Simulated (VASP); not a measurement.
Set up this calculation in VASP 6.6.1, as the native input.

```yaml
Task: single point
Functional: r2SCAN
Potentials_or_basis: VASP PAW PBE potentials, release 64 (Sb)
Cutoff: 550 eV
k_mesh: 14 × 14 × 14
Occupations: gaussian, width 0.1 eV
Spin: no spin polarisation
Dipole_correction: no
Further_INCAR_settings: ALGO = Normal; EDIFF = 1e-06; NBANDS = 8
```

The system is Sb.

```
CELL_PARAMETERS angstrom
3.06143 0.00000 0.00000
0.00000 3.06143 0.00000
0.00000 0.00000 3.06143
ATOMIC_POSITIONS crystal
Sb 0.00000 0.00000 0.00000
```

This isn't the form of Sb at room conditions, which is rhombohedral.

One way to write it, as run:

POSCAR

```
Sb
1.0
    3.0614262606      0.0000000000      0.0000000000
    0.0000000000      3.0614262606      0.0000000000
    0.0000000000      0.0000000000      3.0614262606
Sb
1
Direct
    0.0000000000      0.0000000000      0.0000000000
```

INCAR.step1

```
SYSTEM = Sb
ALGO = Normal
EDIFF = 1E-5
ENCUT = 550
GGA = PE
GGA_COMPAT = .False.
ISMEAR = 0
LASPH = .True.
LCHARG = .False.
LREAL = .False.
LWAVE = .True.
NBANDS = 8
NELM = 120
PREC = Accurate
SIGMA = 0.1
```

INCAR.step2

```
SYSTEM = Sb
ALGO = Normal
EDIFF = 1E-6
ENCUT = 550
GGA_COMPAT = .False.
ISIF = 2
ISMEAR = 0
ISTART = 1
LASPH = .True.
LCHARG = .False.
LMIXTAU = .True.
LREAL = .False.
LWAVE = .False.
METAGGA = R2SCAN
NBANDS = 8
NELM = 120
PREC = Accurate
SIGMA = 0.1
```

KPOINTS

```
k-points
0
Gamma
  14 14 14
  0 0 0
```

Potentials or basis: VASP PAW PBE potentials, release 64 (Sb).

Launch:

```bash
$ cat potpaw_PBE.64/Sb/POTCAR > POTCAR
$ cp INCAR.step1 INCAR
$ mpirun -np 1 vasp_std > vasp.out
$ cp INCAR.step2 INCAR
$ mpirun -np 1 vasp_std > vasp.out
```

Results of the run:

* Pressure: 1.6 GPa
* Band gap on the k mesh: zero (an odd number of electrons rules out a gap without spin polarisation)

Caveat: the PAW data sets were made with another functional, which shifts forces and pressure a little; spin-orbit coupling is left out, which moves the levels of the heavy elements; an odd number of electrons without spin polarisation forces a metal; a magnetic or distorted state may lie lower.

Wall time 56 s on 1 thread of Intel Xeon 8481C, with other jobs on the host, peak memory 0.16 GiB.
